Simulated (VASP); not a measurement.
# Ir3O: single point with PBE

Ir3O:

```
Ir O
1.0
     5.39701    0.00000    0.00000
    -2.69851    4.67395    0.00000
     0.00000    0.00000    4.46784
Ir O
6 2
Cartesian
  -1.9537 3.3840 2.2339
  -0.7448 1.2900 0.0000
  1.9537 3.3840 0.0000
  3.9075 0.0000 2.2339
  0.7448 1.2900 2.2339
  1.4895 0.0000 0.0000
  2.6985 1.5580 3.3509
  0.0000 3.1160 1.1170
```

- Program: VASP 6.6.1
- Task: single point
- Functional: PBE
- Potentials or basis: VASP PAW PBE potentials, release 64 (Ir, O)
- Cutoff: 520 eV
- k mesh: 6 × 6 × 4
- Occupations: gaussian, width 0.1 eV
- Spin: no spin polarisation
- Dipole correction: no
- Further INCAR settings: ALGO = Normal; EDIFF = 1e-07; NBANDS = 43

```
Pressure               : 0.7 GPa
Largest force          : 0.053 eV/Å
Band gap on the k mesh : zero (bands 33 and 34 overlap by 0.56 eV)
```

Forces in eV/Å, atoms in the order of the input:
```
Ir   0.027 -0.046  0.000
Ir  -0.027  0.046  0.000
Ir  -0.027 -0.046  0.000
Ir  -0.053  0.000  0.000
Ir   0.027  0.046  0.000
Ir   0.053  0.000  0.000
O    0.000  0.000  0.000
O    0.000  0.000  0.000
```

Stress tensor (GPa, compression positive):
```
0.67 0.00 0.00
0.00 0.67 0.00
0.00 0.00 0.79
```

Levels at points of the mesh, in eV from the Fermi level:
```
           k point  band 30  band 31  band 32  band 33  band 34  band 35  band 36  band 37
(0.00, 0.00, 0.00)    -0.83    -0.71    -0.04    -0.04     0.07     0.07     0.38     0.38
(0.50, 0.00, 0.00)    -0.58    -0.47    -0.34    -0.21    -0.18     0.19     0.65     0.86
(0.00, 0.00, 0.50)    -0.90    -0.44    -0.44    -0.35    -0.35     0.30     0.30     1.15
(0.50, 0.00, 0.50)    -0.66    -0.06    -0.06    -0.03    -0.03     0.50     0.50     0.83
```

Wall time 53 s on 1 thread of Intel(R) Xeon(R) 6975P-C (Granite Rapids), with other jobs on the host, peak memory 0.26 GiB.

Caveat: spin-orbit coupling is left out, which moves the levels of the heavy elements.
